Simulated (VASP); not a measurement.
A run of VASP 6.6.1 is set up as follows.

The input INCAR:

```
SYSTEM = Ir4W
PREC     = Accurate       ! precision mode
ENCUT    = 500            ! plane-wave cutoff, eV
EDIFF    = 1E-7           ! SCF threshold, eV
ISMEAR   = 0              ! smearing method
SIGMA    = 0.1            ! smearing width, eV
LREAL    = .False.        ! projectors in reciprocal space
LASPH    = .True.         ! aspherical terms in the spheres
NELM     = 120            ! most SCF steps
ALGO     = Normal         ! electronic algorithm
ISIF     = 4              ! what is computed and relaxed
LWAVE    = .False.        ! write WAVECAR
LCHARG   = .False.        ! write CHGCAR
GGA      = PE             ! functional
IBRION   = 2              ! ionic algorithm
NSW      = 50             ! ionic steps
EDIFFG   = -0.01          ! ionic threshold
GGA_COMPAT= .False.      
NELMIN   = 4
```

KPOINTS

```
regular mesh
0
Gamma
  6 6 12
  0 0 0
```

POSCAR

```
Ir4W
1.0
    5.4732663948      0.0000000000      0.0000000000
    0.0000000000      5.4732663948      0.0000000000
    0.0000000000      0.0000000000      2.6572079554
Ir W
4 1
Direct
    0.2816352145      0.2816352145      0.5000000000
    0.7183647855      0.7183647855      0.5000000000
    0.7183647855      0.2816352145      0.5000000000
    0.2816352145      0.7183647855      0.5000000000
    0.0000000000      0.0000000000      0.0000000000
```

Potentials or basis: VASP PAW PBE potentials, release 64 (Ir, W_sv).

The run is started by

```console
$ cat potpaw_PBE.64/Ir/POTCAR potpaw_PBE.64/W_sv/POTCAR > POTCAR
$ mpirun -np 1 vasp_std > vasp.out
```

Question: What does it give for the band gap on the k mesh?

Answer: Zero (bands 25 and 26 overlap by 3.50 eV).

Final structure:
```
CELL_PARAMETERS angstrom
5.47464 0.00000 0.00000
0.00000 5.47464 0.00000
0.00000 0.00000 2.65587
ATOMIC_POSITIONS crystal
Ir 0.28161 0.28161 0.50000
Ir 0.71839 0.71839 0.50000
Ir 0.71839 0.28161 0.50000
Ir 0.28161 0.71839 0.50000
W 0.00000 0.00000 0.00000
```

Caveat: spin-orbit coupling is left out, which moves the levels of the heavy elements.

The PBE cell relaxation behind this (5 atoms in its input) took 10 min (wall time) on one MPI rank of virtual AMD Turin. The host was shared with other jobs, which can slow a run.
